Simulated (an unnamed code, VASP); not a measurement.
# TaSi2: VASP beside the unnamed code

```
CELL_PARAMETERS angstrom
4.58043 -0.17676 -0.13796
-2.44330 4.14797 -0.02418
-0.18997 -0.14813 6.60334
ATOMIC_POSITIONS crystal
Ta 0.50408 0.99132 0.49886
Ta 0.50967 0.50993 0.82933
Ta 0.96052 0.49209 0.19346
Si 0.16706 0.33000 0.49529
Si 0.83927 0.17990 0.82206
Si 0.68479 0.82957 0.16105
Si 0.84780 0.67778 0.50358
Si 0.16394 0.83928 0.82849
Si 0.32286 0.15012 0.16789
```

Change from the starting cell: all atoms moved at random (sigma 0.06 Å a component), cell strained at random (sigma 0.03).

Alike in both runs: task single point; functional PBEsol; k mesh 12 × 12 × 6; occupations gaussian, width 0.15 eV; no spin polarisation.

|  | VASP | unnamed code |
| --- | --- | --- |
| version | VASP 6.6.1 | unnamed code |
| potentials or method | VASP PAW PBE potentials, release 64 (Ta_pv, Si) | scalar-relativistic, plane waves, PAW |
| plane-wave cutoff (eV) | 520 | 420 |
| valence electrons in the cell | 57 | 63 |

The unnamed code gave:

| Property | Result |
| --- | --- |
| gap on the k mesh at the Fermi level (eV) | none |
| pressure (GPa) | 15.7 |
| traceless stress, the component that is largest in VASP (GPa) | 15.03 |
| rms of the force components (eV/Å) | 1.180 |

Q: Which values does VASP return?

A: gap on the k mesh at the Fermi level (eV): none; pressure (GPa): 16.2; traceless stress, the component that is largest in VASP (GPa): 15.06; rms of the force components (eV/Å): 1.187.

VASP's potentials were made for PBE, not for PBEsol. Atom by atom the forces differ by 0.008 eV/Å (rms over components). A gap of «none» marks a metal or a gap that the smearing closes. The functional is the same, so the differences come from potentials, cutoffs and numerics. VASP's potentials hold 57 valence electrons a cell and the unnamed code's 63, so a difference there can come from the potentials and not from the codes.

Spin-orbit coupling is off throughout.

Cost of the runs:

- unnamed code: 46 s of wall time on 2 threads of an Intel Xeon 6975P-C (Granite Rapids), started by `dft run input.yaml --threads 2 --pin off --max-ram 5120MiB --backend cpu --events-out ev --progress --plain --runs-dir out`.

Each time is that of a single run on a shared host, so it is rough. A time includes anything else that the run computed. The unnamed code was a development build.
